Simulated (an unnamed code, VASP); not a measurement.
## MgSe: VASP beside the unnamed code

```
Mg Se
1.0
     0.00000    2.93885    3.01004
     2.93885    0.00000    3.01004
     2.93885    2.93885    0.00000
Mg Se
1 1
Direct
  0.00000 0.00000 0.00000
  0.25000 0.25000 0.25000
```

Alike in both runs: task single point; functional PBEsol; k mesh 6 × 6 × 6; no spin polarisation.

|  | VASP | unnamed code |
| --- | --- | --- |
| version | VASP 6.6.1 | unnamed code |
| potentials or method | VASP PAW PBE potentials, release 64 (Mg, Se), cutoff 600 eV | scalar-relativistic, plane waves, PAW |
| occupations | gaussian, width 0.01 eV | fixed |
| valence electrons in the cell | 8 | 26 |

```csv
,VASP,unnamed code,unnamed code less VASP
gap on the k mesh at the Fermi level (eV),2.52,2.52,-0.003
least direct gap on the mesh (eV),2.52,2.52,-0.003
```

VASP's potentials were made for PBE, not for PBEsol, and the unnamed code warns of the same on its side. VASP's potentials hold 8 valence electrons a cell and the unnamed code's 26, so a difference there can come from the potentials and not from the codes.

Time and hardware:

- unnamed code: 5.6 s of wall time on 3 threads of an Intel Xeon at 2.6 GHz (Ice Lake), started by `dft run input.yaml --threads 3 --pin off --max-ram 6144MiB --backend cpu --events-out ev --progress --plain --runs-dir out`.

Each run was timed once on a host shared with other jobs, which can slow it. A time includes anything else that the run computed. The unnamed code was a development build.
